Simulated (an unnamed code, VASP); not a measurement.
F: VASP beside the unnamed code

The input INCAR:

```
PREC = Accurate ; ENCUT = 520
EDIFF = 1E-6 ; ISMEAR = 0
SIGMA = 0.05 ; LREAL = F
LASPH = T ; NELM = 100
ALGO = Normal ; ISIF = 2
LWAVE = F ; LCHARG = F
GGA = PS ; NBANDS = 22
```

File KPOINTS:

```
regular mesh
0
Gamma
  6 6 4
```

The input POSCAR:

```
F
1.0
    3.4870162300     -2.1232795150      0.0000000000
    3.4870162300      2.1232795150      0.0000000000
    0.0000000000      0.0000000000      6.3757260000
F
4
Direct
    0.9125420000      0.0874580000      0.0960130000
    0.5874580000      0.4125420000      0.5960130000
    0.4125420000      0.5874580000      0.4039870000
    0.0874580000      0.9125420000      0.9039870000
```

Input for the unnamed code:

```yaml
crystal:
  lattice:
    - [3.48701623, -2.123279515, 0.0]
    - [3.48701623, 2.123279515, 0.0]
    - [0.0, 0.0, 6.375726]
  atoms:
    - { symbol: F, position: [0.912542, 0.087458, 0.096013] }
    - { symbol: F, position: [0.587458, 0.412542, 0.596013] }
    - { symbol: F, position: [0.412542, 0.587458, 0.403987] }
    - { symbol: F, position: [0.087458, 0.912542, 0.903987] }
basis:
  ecutwfc: 420
kpoints:
  mp_grid: { grid: [6, 6, 4] }
hamiltonian:
  xc: pbesol
scf:
  occupations: { method: gaussian, width: 0.05 }
output:
  forces: true
  stress: true
  eigenvalues: true
```

Change from the starting cell: strain -0.0150 x Voigt [1, -1, 0, 0, 0, 0], atoms carried along.

Alike in both runs: task single point; functional PBEsol; k mesh 6 × 6 × 4; occupations gaussian, width 0.05 eV; no spin polarisation.

|  | VASP | unnamed code |
| --- | --- | --- |
| version | VASP 6.6.1 | unnamed code |
| potentials or method | VASP PAW PBE potentials, release 64 (F) | scalar-relativistic, plane waves, PAW |
| plane-wave cutoff (eV) | 520 | 420 |
| valence electrons in the cell | 28 | 28 |

```tsv
	VASP	unnamed code	unnamed code less VASP
gap on the k mesh at the Fermi level (eV)	2.96	3.03	+0.066
least direct gap on the mesh (eV)	2.97	3.03	+0.066
pressure (GPa)	-1.6	-1.8	-0.22
traceless stress, the component that is largest in VASP (GPa)	-1.20	-1.94	-0.746
rms of the force components (eV/Å)	0.385	0.600	+0.2150
```

VASP's potentials were made for PBE, not for PBEsol. Atom by atom the forces differ by 0.215 eV/Å (rms over components).
